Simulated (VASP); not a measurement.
Write the native input for VASP 6.6.1 that does the following.

```yaml
Task: single point
Functional: PBEsol
Potentials_or_basis: VASP PAW PBE potentials, release 64 (Rb_sv, Mg, Sb)
Cutoff: 600 eV
k_mesh: 6 × 6 × 4
Occupations: methfessel-paxton, width 0.1529 eV
Spin: no spin polarisation
Dipole_correction: no
Further_INCAR_settings: ALGO = Normal; EDIFF = 1e-06; NBANDS = 20
```

The structure of RbMg2Sb2 lies in POSCAR:

```
RbMg2Sb2
1.0
    2.3972570000      4.1521700000      0.0000000000
   -2.3972570000      4.1521700000      0.0000000000
    0.0000000000      0.0000000000      7.8767000000
Rb Mg Sb
1 2 2
Direct
    0.0000000000      0.0000000000      0.0000000000
    0.3333000000      0.3334000000      0.6342000000
    0.6667000000      0.6666000000      0.3658000000
    0.3333000000      0.3334000000      0.2507000000
    0.6667000000      0.6666000000      0.7493000000
```

One way to write it, as run:

INCAR

```
PREC = Accurate
ENCUT = 600
EDIFF = 1E-6
ISMEAR = 1
SIGMA = 0.1529
LREAL = F
LASPH = T
NELM = 120
ALGO = Normal
ISIF = 2
LWAVE = F
LCHARG = T
GGA = PS
LELF = T
LVHAR = T
NBANDS = 20
GGA_COMPAT = F
```

KPOINTS

```
Automatic mesh
0
Gamma
  6 6 4
```

Potentials or basis: VASP PAW PBE potentials, release 64 (Rb_sv, Mg, Sb).

The run is started by

```sh
$ cat potpaw_PBE.64/Rb_sv/POTCAR potpaw_PBE.64/Mg/POTCAR potpaw_PBE.64/Sb/POTCAR > POTCAR
$ mpirun -np 1 vasp_std > vasp.out
```

Results of the run:

```yaml
Pressure: 0.6 GPa
Largest_force: 0.821 eV/Å
Band_gap_on_the_k_mesh: zero (an odd number of electrons rules out a gap without spin polarisation)
```

Caveat: the PAW data sets were made with another functional, which shifts forces and pressure a little; spin-orbit coupling is left out, which moves the levels of the heavy elements.

Run time: 2.9 min on 1 thread of Intel Xeon 8481C (shared host), peak memory 0.43 GiB.
